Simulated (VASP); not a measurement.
# Sb (R-3m) in VASP: elastic constants with LDA

Aim: the elastic constants of Sb with LDA.

Everything below comes from runs of VASP 6.6.1. Logs are shortened: lines on timing, memory, paths and dates and some standing lists are left out, and cuts for length are marked.

**1. The cell of the first run**

It takes space group R-3m (No. 166, trigonal). The conventional cell has a = 4.308 Å, b = 4.308 Å, c = 11.274 Å, α = 90.00°, β = 90.00°, γ = 120.00°. Within 3.8 Å of Sb (site symmetry 3m) lie 6 Sb at 2.91 to 3.35 Å.

**2. Elastic constants, LDA**

INCAR

```
SYSTEM = Sb
PREC = Accurate
ENCUT = 600
EDIFF = 1E-8
ISMEAR = -1
SIGMA = 0.05
LREAL = .False.
LASPH = .True.
NELM = 60
ALGO = Normal
ISIF = 3
LWAVE = .False.
LCHARG = .True.
NBANDS = 12
IBRION = 6
NFREE = 2
POTIM = 0.015
NSW = 1
```

KPOINTS

```
Automatic mesh
0
Gamma
  6 6 6
  0 0 0
```

POSCAR

```
Sb
1.0
    2.1542000000      1.2437279499      3.7580000000
   -2.1542000000      1.2437279499      3.7580000000
    0.0000000000     -2.4874558998      3.7580000000
Sb
2
Direct
    0.7665100000      0.7665100000      0.7665100000
    0.2334900000      0.2334900000      0.2334900000
```

Potentials or basis: VASP PAW LDA potentials, release 64 (Sb).

The run is started by

```sh
> cat potpaw_LDA.64/Sb/POTCAR > POTCAR
> mpirun -np 1 vasp_std > vasp.out
```

OUTCAR:

```text
SYSTEM = Sb
   PREC = Accurate
   ENCUT = 600
   EDIFF = 1E-8
   ISMEAR = -1
   LREAL = .False.
   LASPH = .True.
   NELM = 60
   ISIF = 3
   IBRION = 6
   NFREE = 2
   POTIM = 0.015
   NSW = 1

 ion  position               nearest neighbor table
   1  0.767  0.767  0.767-   2 2.91   2 2.91   2 2.91   2 3.35   2 3.35   2 3.35
   2  0.233  0.233  0.233-   1 2.91   1 2.91   1 2.91   1 3.35   1 3.35   1 3.35

  LATTYP: Found a trigonal (rhomboedric) cell.
 ALAT       =     4.5066618304
 COS(alpha) =     0.5430253624

  Lattice vectors:

 A1 = (   2.1542000000,   1.2437279499,   3.7580000000)
 A2 = (  -2.1542000000,   1.2437279499,   3.7580000000)
 A3 = (   0.0000000000,  -2.4874558998,   3.7580000000)

Analysis of symmetry for initial positions (statically):
=====================================================================
 Subroutine PRICEL returns:
 Original cell was already a primitive cell.

 Routine SETGRP: Setting up the symmetry group for a
 trigonal (rhombohedral) supercell.

 Subroutine GETGRP returns: Found 12 space group operations
 (whereof 12 operations were pure point group operations)
 out of a pool of 12 trial point group operations.

The static configuration has the point symmetry D_3d.

Analysis of symmetry for dynamics (positions and initial velocities):
=====================================================================
 Subroutine PRICEL returns:
 Original cell was already a primitive cell.

 Routine SETGRP: Setting up the symmetry group for a
 trigonal (rhombohedral) supercell.

 Subroutine GETGRP returns: Found 12 space group operations
 (whereof 12 operations were pure point group operations)
 out of a pool of 12 trial point group operations.

The dynamic configuration has the point symmetry D_3d.

 Subroutine INISYM returns: Found 12 space group operations
[... 700 lines left out ...]
     10      14.1077      0.00000
     11      16.7603      0.00000
     12      17.6584      0.00000

 [... further k-points ...]

------------------------ aborting loop because EDIFF is reached ----------------------------------------

  FORCE on cell =-STRESS in cart. coord.  units (eV):
  Direction    XX          YY          ZZ          XY          YZ          ZX
  --------------------------------------------------------------------------------------
  -------------------------------------------------------------------------------------
  Total       -0.3635590     -0.3635590     -0.4867961     -0.0000000     -0.0000000      0.0000000
  in kB       -9.6419771     -9.6419771    -12.9103554     -0.0000000     -0.0000000      0.0000000
  external PRESSURE =     -10.7314365 kB  Pullay stress =       0.0000000 kB
[... 17 lines left out ...]
  FREE ENERGIE OF THE ION-ELECTRON SYSTEM (eV)
  ---------------------------------------------------
  free  energy   TOTEN  =        -9.6373273516 eV

  energy  without entropy=       -9.6345640112  energy(sigma->0) =       -9.63594568

 INTERNAL STRAIN TENSORS FROM STRAINED CELLS
 ============================================

 INTERNAL STRAIN TENSOR FOR ION    1 for displacements in x,y,z  (eV/Angst):
          X           Y           Z          XY          YZ          ZX
  --------------------------------------------------------------------------------
  x     0.00000     0.00000     0.00000    -1.74423     0.00000     4.19574
  y    -1.76271     1.77352     0.00000    -0.00004     4.19130     0.00012
  z     4.78652     4.80431     6.19871    -0.00055    -0.03866    -0.00004

 INTERNAL STRAIN TENSORS FROM DISPLACED ATOMS
 ============================================

 INTERNAL STRAIN TENSOR FOR ION    1 for displacements in x,y,z  (eV/Angst):
          X           Y           Z          XY          YZ          ZX
  --------------------------------------------------------------------------------
  x     0.00000     0.00000     0.00000    -1.70075     0.00000     4.16553
  y    -1.70075     1.70075     0.00000     0.00000     4.16553     0.00000
  z     4.73050     4.73050     6.15924     0.00000    -0.00000     0.00000

 INTERNAL STRAIN TENSOR FOR ION    2 for displacements in x,y,z  (eV/Angst):
          X           Y           Z          XY          YZ          ZX
  --------------------------------------------------------------------------------
  x    -0.00000     0.00000     0.00000     1.70075    -0.00000    -4.16553
  y     1.70075    -1.70075    -0.00000    -0.00000    -4.16553    -0.00000
  z    -4.73050    -4.73050    -6.15924     0.00000     0.00000     0.00000

 Eigenvectors and eigenvalues of the dynamical matrix
 ----------------------------------------------------

   1 f  =    4.504315 THz    28.301443 2PiTHz  150.247762 cm-1    18.628340 meV
             X         Y         Z           dx          dy          dz
      0.000000  0.000000  8.641634     0.000000    0.000000    0.707107
      0.000000  0.000000  2.632366    -0.000000    0.000000   -0.707107
[... 16 lines left out ...]
   5 f  =    0.000000 THz     0.000000 2PiTHz    0.000000 cm-1     0.000000 meV
             X         Y         Z           dx          dy          dz
      0.000000  0.000000  8.641634     0.000000    0.000000    0.707107
      0.000000  0.000000  2.632366    -0.000000    0.000000    0.707107

   6 f/i=    0.000000 THz     0.000000 2PiTHz    0.000000 cm-1     0.000000 meV
             X         Y         Z           dx          dy          dz
      0.000000  0.000000  8.641634     0.707107    0.000000   -0.000000
      0.000000  0.000000  2.632366     0.707107    0.000000    0.000000

--------------------------------------------------------------------------------------------------------

 ELASTIC MODULI CONTR FROM IONIC RELAXATION (kBar)
 Direction    XX          YY          ZZ          XY          YZ          ZX
 --------------------------------------------------------------------------------
 XX        -148.1455    -86.7317   -152.9081      0.0000     75.2085     -0.0000
 YY         -86.7317   -148.1455   -152.9081     -0.0000    -75.2085     -0.0000
 ZZ        -152.9081   -152.9081   -199.0903     -0.0000     -0.0000      0.0000
 XY           0.0000     -0.0000     -0.0000    -30.7069     -0.0000     75.2085
 YZ          75.2085    -75.2085     -0.0000     -0.0000   -184.2031     -0.0000
 ZX          -0.0000     -0.0000      0.0000     75.2085     -0.0000   -184.2031
 --------------------------------------------------------------------------------

 TOTAL ELASTIC MODULI (kBar)
 Direction    XX          YY          ZZ          XY          YZ          ZX
 --------------------------------------------------------------------------------
 XX         954.5742    224.0399    258.8651      0.0000   -207.7383     -0.0000
 YY         224.0399    954.5742    258.8651     -0.0000    207.7383     -0.0000
 ZZ         258.8651    258.8651    515.5348     -0.0000     -0.0000      0.0000
 XY           0.0000     -0.0000     -0.0000    365.2671     -0.0000   -207.7383
 YZ        -207.7383    207.7383     -0.0000     -0.0000    342.1050     -0.0000
 ZX          -0.0000     -0.0000      0.0000   -207.7383     -0.0000    342.1050
 --------------------------------------------------------------------------------
```

OSZICAR:

```text
N       E                     dE             d eps       ncg     rms          rms(c)
DAV:   1     0.386321888499E+02    0.38632E+02   -0.38353E+03   768   0.732E+02
DAV:   2    -0.747189176822E+01   -0.46104E+02   -0.44469E+02   980   0.118E+02
DAV:   3    -0.964265602579E+01   -0.21708E+01   -0.21554E+01   960   0.274E+01
[... 169 lines left out ...]
DAV:   2    -0.963735159901E+01   -0.43680E-03   -0.57772E-03   880   0.548E-01    0.376E-02
DAV:   3    -0.963732933685E+01    0.22262E-04   -0.10276E-04   904   0.676E-02    0.173E-02
DAV:   4    -0.963732748815E+01    0.18487E-05   -0.10438E-05   892   0.171E-02    0.552E-03
DAV:   5    -0.963732735129E+01    0.13686E-06   -0.82937E-07   876   0.528E-03    0.785E-04
DAV:   6    -0.963732735162E+01   -0.33907E-09   -0.58409E-08   896   0.141E-03
  17 F= -.96373274E+01 E0= -.96359457E+01  d E =-.276334E-02
```

Run time: 11 min. Hardware: 1 thread of Intel Xeon 8259CL, shared host; peak memory 0.31 GiB.

Results:

- Voigt bulk modulus: 43 GPa
- Highest phonon frequency at Γ: 150 cm⁻¹

Phonon frequencies in cm⁻¹ (negative: imaginary):
```csv
q point,frequencies
"(0.000, 0.000, 0.000)",0 0 0 106 106 150
```

Elastic tensor in Voigt notation (GPa, in the Cartesian axes of the cell as first typed):
```
 95  22  25 -21   0   0
 22  95  25  21   0   0
 25  25  51   0   0   0
-21  21   0  34   0   0
  0   0   0   0  34 -21
  0   0   0   0 -21  37
```

Clamped-ion elastic tensor (GPa):
```
109  30  40 -28   0   0
 30 109  40  28   0   0
 40  40  71   0   0   0
-28  28   0  53   0   0
  0   0   0   0  53 -28
  0   0   0   0 -28  40
```

Note on the elastic constants: the cell is under a tension of 0.87 GPa (a pressure of −0.87 GPa), the mean of the first three numbers on the first "in kB" line of OUTCAR. That line isn't among those quoted here. By convention, VASP's IBRION = 6 tables give the curvature of the energy in logarithmic strain, while the moduli and stability follow from the slopes of stress against strain. In a stressed cell the two differ by the pressure in the nine constants of the upper-left block (C11, C12, …, C33). So 0.87 GPa was taken from those nine, and the others, such as C44, are unchanged. The table in the OUTCAR excerpt is as VASP printed it.

Caveat: spin-orbit coupling is left out, which moves the levels of the heavy elements.
